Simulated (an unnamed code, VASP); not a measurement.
# SiNi: VASP beside the unnamed code

```
CELL_PARAMETERS angstrom
5.08783 0.00000 0.00000
0.00000 3.32419 0.00000
0.00000 0.00000 5.52783
ATOMIC_POSITIONS crystal
Si 0.32143 0.75000 0.08656
Si 0.17857 0.25000 0.58656
Si 0.82143 0.75000 0.41344
Si 0.67857 0.25000 0.91344
Ni 0.00930 0.25000 0.18739
Ni 0.49070 0.75000 0.68739
Ni 0.50930 0.25000 0.31261
Ni 0.99070 0.75000 0.81261
```

Change from the starting cell: strain -0.0100 x Voigt [0, 1, 0, 0, 0, 0], atoms carried along.

Alike in both runs: task single point; functional PBEsol; k mesh 8 × 12 × 8; occupations gaussian, width 0.15 eV; no spin polarisation.

|  | VASP | unnamed code |
| --- | --- | --- |
| version | VASP 6.6.1 | unnamed code |
| potentials or method | VASP PAW PBE potentials, release 64 (Si, Ni) | scalar-relativistic, plane waves, PAW |
| plane-wave cutoff (eV) | 520 | 420 |
| valence electrons in the cell | 56 | 88 |

```csv
,VASP,unnamed code,unnamed code less VASP
gap on the k mesh at the Fermi level (eV),none,none,-
pressure (GPa),1.7,2.0,+0.28
"traceless stress, the component that is largest in VASP (GPa)",0.98,1.08,+0.099
rms of the force components (eV/Å),0.034,0.034,+0.0004
```

VASP's potentials were made for PBE, not for PBEsol. Atom by atom the forces differ by 0.005 eV/Å (rms over components). A gap of «none» marks a metal or a gap that the smearing closes. With one functional, cell and mesh, what is left measures potentials, basis and numerics. VASP's potentials hold 56 valence electrons a cell and the unnamed code's 88, so a difference there can come from the potentials and not from the codes.

Cost of the runs:

- unnamed code: 27 s of wall time on 2 threads of an Intel Xeon Platinum 8259CL (Skylake/Cascade Lake), started by `dft run input.yaml --threads 2 --pin off --max-ram 5120MiB --backend cpu --events-out ev --progress --plain --runs-dir out`.

Each time is that of a single run on a shared host, so it is rough. A run may also have computed things that aren't shown. The unnamed code was a development build. These times show the scale of the cost.
